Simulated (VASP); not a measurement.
# Bi2Te3 (R-3m) in VASP: single point with PBE

Aim: the single point of Bi2Te3 with PBE.

All numbers are computed with VASP 6.6.1; they aren't measurements. Logs are shortened: lines on timing, memory, paths and dates and some standing lists are left out, and cuts for length are marked.

**1. The cell of the first run**

Symmetry: R-3m, No. 166, trigonal system. Conventional cell: a = 4.449 Å, b = 4.449 Å, c = 32.017 Å, α = 90.00°, β = 90.00°, γ = 120.00°. Bi (site symmetry 3m) has 6 Te at 3.09 to 3.29 Å within 4.1 Å. Within 4.1 Å of Te (site symmetry 3m) lie 3 Bi at 3.09 Å and 3 Te at 4.05 Å. Te (site symmetry -3m) has 6 Bi at 3.29 Å within 4.3 Å.

**2. Single point, PBE**

INCAR

```
SYSTEM = Bi2Te3
PREC = Accurate
ENCUT = 520
EDIFF = 1E-6
ISMEAR = 0
SIGMA = 0.02
LREAL = .FALSE.
LASPH = .TRUE.
NELM = 60
ALGO = Normal
ISIF = 2
LWAVE = .FALSE.
LCHARG = .FALSE.
GGA = PE
NBANDS = 32
```

KPOINTS

```
Automatic mesh
0
G
  9 9 9
  0 0 0
```

POSCAR

```
Bi2Te3
1.0
    2.2244337311      1.2842774134     10.6723931452
   -2.2244337311      1.2842774134     10.6723931452
    0.0000000000     -2.5685548268     10.6723931452
Bi Te
2 3
Direct
    0.6025280685      0.6025280685      0.6025280685
    0.3974719315      0.3974719315      0.3974719315
    0.7844771137      0.7844771137      0.7844771137
    0.0000000000      0.0000000000      0.0000000000
    0.2155228863      0.2155228863      0.2155228863
```

Potentials or basis: VASP PAW PBE potentials, release 64 (Bi_d, Te).

Run with:

```console
> cat potpaw_PBE.64/Bi_d/POTCAR potpaw_PBE.64/Te/POTCAR > POTCAR
> mpirun -np 1 vasp_std > vasp.out
```

OUTCAR:

```text
SYSTEM = Bi2Te3
   PREC = Accurate
   ENCUT = 520
   EDIFF = 1E-6
   ISMEAR = 0
   LREAL = .FALSE.
   LASPH = .TRUE.
   NELM = 60
   ISIF = 2
   GGA = PE

 ion  position               nearest neighbor table
   1  0.603  0.603  0.603-   5 3.09   5 3.09   5 3.09   4 3.29   4 3.29   4 3.29
   2  0.397  0.397  0.397-   3 3.09   3 3.09   3 3.09   4 3.29   4 3.29   4 3.29
   3  0.784  0.784  0.784-   2 3.09   2 3.09   2 3.09
   4  0.000  0.000  0.000-   1 3.29   2 3.29   1 3.29   1 3.29   2 3.29   2 3.29
   5  0.216  0.216  0.216-   1 3.09   1 3.09   1 3.09

  LATTYP: Found a trigonal (rhomboedric) cell.
 ALAT       =    10.9771330203
 COS(alpha) =     0.9178720305

  Lattice vectors:

 A1 = (   2.2244337311,   1.2842774134,  10.6723931452)
 A2 = (  -2.2244337311,   1.2842774134,  10.6723931452)
 A3 = (   0.0000000000,  -2.5685548268,  10.6723931452)

Analysis of symmetry for initial positions (statically):
=====================================================================
 Subroutine PRICEL returns:
 Original cell was already a primitive cell.

 Routine SETGRP: Setting up the symmetry group for a
 trigonal (rhombohedral) supercell.

 Subroutine GETGRP returns: Found 12 space group operations
 (whereof 12 operations were pure point group operations)
 out of a pool of 12 trial point group operations.

The static configuration has the point symmetry D_3d.

Analysis of symmetry for dynamics (positions and initial velocities):
=====================================================================
 Subroutine PRICEL returns:
 Original cell was already a primitive cell.

 Routine SETGRP: Setting up the symmetry group for a
 trigonal (rhombohedral) supercell.

 Subroutine GETGRP returns: Found 12 space group operations
 (whereof 12 operations were pure point group operations)
 out of a pool of 12 trial point group operations.

The dynamic configuration has the point symmetry D_3d.

 Subroutine INISYM returns: Found 12 space group operations
 (whereof 12 operations are pure point group operations),
 and found     1 'primitive' translations

----------------------------------------------------------------------------------------

                                     Primitive cell

  volume of cell :     182.9327

  direct lattice vectors                    reciprocal lattice vectors
     2.224433731  1.284277413 10.672393145     0.224776307  0.129774662  0.031233232
    -2.224433731  1.284277413 10.672393145    -0.224776307  0.129774662  0.031233232
     0.000000000 -2.568554827 10.672393145     0.000000000 -0.259549323  0.031233232

  length of vectors
    10.977133020 10.977133020 10.977133020     0.261421816  0.261421816  0.261421816

  position of ions in fractional coordinates (direct lattice)
     0.602528068  0.602528068  0.602528068
     0.397471932  0.397471932  0.397471932
     0.784477114  0.784477114  0.784477114
     0.000000000  0.000000000  0.000000000
     0.215522886  0.215522886  0.215522886

  ion indices of the primitive-cell ions
   primitive index   ion index
                 1           1
                 2           2
                 3           3
                 4           4
                 5           5

----------------------------------------------------------------------------------------

 KPOINTS: Automatic mesh

Automatic generation of k-mesh.
 Grid dimensions read from file:
 generate k-points for:    9    9    9

 Generating k-lattice:

  Cartesian coordinates                     Fractional coordinates (reciprocal lattice)
     0.024975145  0.014419407  0.003470359     0.111111111  0.000000000  0.000000000
    -0.024975145  0.014419407  0.003470359     0.000000000  0.111111111  0.000000000
     0.000000000 -0.028838814  0.003470359     0.000000000  0.000000000  0.111111111

  Length of vectors
     0.029046868  0.029046868  0.029046868

  Shift w.r.t. Gamma in fractional coordinates (k-lattice)
     0.000000000  0.000000000  0.000000000

 Subroutine IBZKPT returns following result:
 ===========================================

 Found     85 irreducible k-points:

 Following reciprocal coordinates:
            Coordinates               Weight
  0.000000  0.000000  0.000000      1.000000
  0.111111 -0.000000 -0.000000      6.000000
  0.222222  0.000000  0.000000      6.000000
  0.333333  0.000000  0.000000      6.000000
  0.444444  0.000000  0.000000      6.000000
  0.111111  0.111111  0.000000      6.000000
[... 16 lines left out ...]
 -0.333333  0.333333  0.000000      6.000000
  0.444444  0.444444  0.000000      6.000000
 [... further k-points ...]
   k-points           NKPTS =     85   k-points in BZ     NKDIM =     85   number of bands    NBANDS=     32
   number of dos      NEDOS =    301   number of ions     NIONS =      5
   total plane-waves  NPLWV = 592704
   dimension x,y,z NGX =    84 NGY =   84 NGZ =   84
   dimension x,y,z NGXF=   168 NGYF=  168 NGZF=  168
   ions per type =               2   3
   NGX,Y,Z   is equivalent  to a cutoff of  12.72, 12.72, 12.72 a.u.
   NGXF,Y,Z  is equivalent  to a cutoff of  25.44, 25.44, 25.44 a.u.
 SYSTEM =  Bi2Te3
   PREC   = accura    normal or accurate (medium, high low for compatibility)
   ISTART =      0    job   : 0-new  1-cont  2-samecut
   ICHARG =      2    charge: 1-file 2-atom 10-const
   ISPIN  =      1    spin polarized calculation?
   LNONCOLLINEAR =      F non collinear calculations
   LSORBIT =      F    spin-orbit coupling
   LASPH  =      T    aspherical Exc in radial PAW
   ENCUT  =  520.0 eV  38.22 Ry    6.18 a.u.  20.41 20.41 20.41*2*pi/ulx,y,z
   NELM   =     60;   NELMIN=  2; NELMDL= -5     # of ELM steps
   EDIFF  = 0.1E-05   stopping-criterion for ELM
   LREAL  =      F    real-space projection
   EDIFFG = 0.1E-04   stopping-criterion for IOM
   NSW    =      0    number of steps for IOM
   IBRION =     -1    ionic relax: 0-MD 1-quasi-New 2-CG
   NFREE  =      0    steps in history (QN), initial steepest desc. (CG)
   ISIF   =      2    stress and relaxation
   ISYM   =      2    0-nonsym 1-usesym 2-fastsym
   POTIM  = 0.5000    time-step for ionic-motion
   TEBEG  =    0.0;   TEEND  =   0.0 temperature during run
   PSTRESS=    0.0 pullay stress
   NELECT =      48.0000    total number of electrons
   NUPDOWN=      -1.0000    fix difference up-down
   EMIN   =  10.00;   EMAX   =-10.00  energy-range for DOS
   EFERMI =   0.00;   METHOD = LEGACY
   ISMEAR =     0;   SIGMA  =   0.02  broadening in eV -4-tet -1-fermi 0-gaus
   EFERMI_NEDOS =   21; number of points for ismear=-14 and -15
   IALGO  =     38    algorithm
   IMIX   =      4    mixing-type and parameters
     AMIX     =   0.40;   BMIX     =  1.00
     AMIX_MAG =   1.60;   BMIX_MAG =  1.00
  volume/ion in A,a.u.               =      36.59       246.90
  Fermi-wavevector in a.u.,A,eV,Ry     =   1.048073  1.980570 14.945409  1.098457
  Thomas-Fermi vector in A             =   2.182979
   LORBIT       =      0    0 simple, 1 ext, 2 COOP (PROOUT), +10 PAW based schemes
   GGA     = PE    functional components
   LHFCALC =     F    Hartree Fock is set to
   AEXX    =    0.0000 exact exchange contribution
   IVDW    =     0    specifies the selected vdW correction
   LEPSILON=     F    determine dielectric tensor
   LRPA    =     F    only Hartree local field effects (RPA)
 non-spin polarized calculation
 Gauss-broadening in eV      SIGMA  =   0.02
  energy-cutoff  :      520.00
  volume of cell :      182.93
 maximum number of plane-waves:      4964
 NGX is ok and might be reduce to    84
   NGX = 41   NGY = 41   NGZ = 41

 number of electron      47.9999999 magnetization

 Free energy of the ion-electron system (eV)
  ---------------------------------------------------
  ext. energy  EPLUGINS =         0.00000000
  ---------------------------------------------------
  free energy    TOTEN  =       -18.40311121 eV

  energy without entropy =      -18.40311121  energy(sigma->0) =      -18.40311121

 E-fermi :   5.1591     XC(G=0):  -8.9375

 val. band max:        5.0597608311   @ k =   0.0000   0.0000   0.0000
 cond. band min:       5.5674113923   @ k =   0.0000   0.0000   0.0000
 fundamental gap:      0.5076505612
 Fermi energy:         5.1591446792

 k-point     1 :       0.0000    0.0000    0.0000
  band No.  band energies     occupation
      1     -17.8778      2.00000
      2     -17.8778      2.00000
      3     -17.8767      2.00000
      4     -17.8767      2.00000
      5     -17.8726      2.00000
      6     -17.8716      2.00000
[... 24 lines left out ...]
     31      10.2704      0.00000
     32      11.1996      0.00000

 k-point     2 :       0.1111   -0.0000   -0.0000
  band No.  band energies     occupation
      1     -17.8785      2.00000
      2     -17.8773      2.00000
      3     -17.8767      2.00000
      4     -17.8755      2.00000
      5     -17.8719      2.00000
      6     -17.8709      2.00000
[... 24 lines left out ...]
     31      10.1175      0.00000
     32      10.5042      0.00000

 k-point     3 :       0.2222    0.0000    0.0000
  band No.  band energies     occupation
      1     -17.8808      2.00000
      2     -17.8793      2.00000
      3     -17.8743      2.00000
      4     -17.8732      2.00000
      5     -17.8715      2.00000
      6     -17.8696      2.00000
[... 24 lines left out ...]
     31       9.4186      0.00000
     32      10.6951      0.00000

 k-point     4 :       0.3333    0.0000    0.0000
  band No.  band energies     occupation
      1     -17.8838      2.00000
      2     -17.8819      2.00000
      3     -17.8733      2.00000
      4     -17.8729      2.00000
      5     -17.8715      2.00000
      6     -17.8709      2.00000
[... 24 lines left out ...]
     31       9.2503      0.00000
     32      10.7405      0.00000

 k-point     5 :       0.4444    0.0000    0.0000
  band No.  band energies     occupation
      1     -17.8858      2.00000
      2     -17.8838      2.00000
      3     -17.8737      2.00000
      4     -17.8733      2.00000
      5     -17.8717      2.00000
      6     -17.8711      2.00000
[... 584 lines left out ...]
     31       9.2195      0.00000
     32      10.9456      0.00000

 k-point    22 :      -0.4444    0.3333    0.0000
  band No.  band energies     occupation
      1     -17.8822      2.00000
      2     -17.8810      2.00000
      3     -17.8762      2.00000
      4     -17.8735      2.00000
      5     -17.8706      2.00000
      6     -17.8693      2.00000
[... 24 lines left out ...]
     31       9.7471      0.00000
     32      11.2161      0.00000

 k-point    23 :      -0.3333    0.3333    0.0000
  band No.  band energies     occupation
      1     -17.8800      2.00000
      2     -17.8800      2.00000
      3     -17.8785      2.00000
      4     -17.8745      2.00000
      5     -17.8677      2.00000
      6     -17.8677      2.00000
[... 24 lines left out ...]
     31      10.7838      0.00000
     32      11.2618      0.00000

 k-point    24 :       0.4444    0.4444    0.0000
  band No.  band energies     occupation
      1     -17.8858      2.00000
      2     -17.8838      2.00000
      3     -17.8737      2.00000
      4     -17.8733      2.00000
      5     -17.8717      2.00000
      6     -17.8711      2.00000
[... 24 lines left out ...]
     31       9.7859      0.00000
     32      10.8631      0.00000

 [... further k-points ...]
[... 5 lines left out ...]
  --------------------------------------------------------------------------------------
  -------------------------------------------------------------------------------------
  Total       -0.0211376     -0.0211376     -0.0020717      0.0000000      0.0000000      0.0000000
  in kB       -0.1851295     -0.1851295     -0.0181442      0.0000000      0.0000000      0.0000000
  external PRESSURE =      -0.1294677 kB  Pullay stress =       0.0000000 kB

 VOLUME and BASIS-vectors are now :
 -----------------------------------------------------------------------------
  energy-cutoff  :      520.00
  volume of cell :      182.93
      direct lattice vectors                 reciprocal lattice vectors
     2.224433731  1.284277413 10.672393145     0.224776307  0.129774662  0.031233232
    -2.224433731  1.284277413 10.672393145    -0.224776307  0.129774662  0.031233232
     0.000000000 -2.568554827 10.672393145     0.000000000 -0.259549323  0.031233232

 POSITION                                       TOTAL-FORCE (eV/Angst)
 -----------------------------------------------------------------------------------
      0.00000      0.00000     19.29125         0.000000      0.000000      0.008477
      0.00000      0.00000     12.72593         0.000000     -0.000000     -0.008477
      0.00000      0.00000     25.11674         0.000000     -0.000000      0.008882
      0.00000      0.00000      0.00000         0.000000      0.000000     -0.000000
      0.00000      0.00000      6.90043         0.000000     -0.000000     -0.008882
 -----------------------------------------------------------------------------------
    total drift:                                0.000000      0.000000      0.000000

  FREE ENERGIE OF THE ION-ELECTRON SYSTEM (eV)
  ---------------------------------------------------
  free  energy   TOTEN  =       -18.4031112101 eV

  energy  without entropy=      -18.4031112101  energy(sigma->0) =      -18.40311121
```

Run time: 35 min. Hardware: 1 thread of Intel Xeon Platinum 8375C at 2.90GHz (Ice Lake), shared host; peak memory 1.3 GiB.

What came out:

```yaml
Free_energy: -18.4031 eV
Pressure: 0.0 GPa
Largest_force: 0.009 eV/Å
Band_gap_on_the_k_mesh: 0.51 eV, direct
```

Forces in eV/Å, atoms in the order of the input:
```
Bi   0.000  0.000  0.008
Bi   0.000  0.000 -0.008
Te   0.000  0.000  0.009
Te   0.000  0.000  0.000
Te   0.000  0.000 -0.009
```

Levels at points of the mesh, in eV from the valence-band top:
```
           k point  band 21  band 22  band 23  band 24  band 25  band 26  band 27  band 28
(0.00, 0.00, 0.00)    -1.29    -0.61    -0.61     0.00     0.51     1.09     1.09     2.05
```

Caveat: spin-orbit coupling is left out, which moves the levels of the heavy elements.
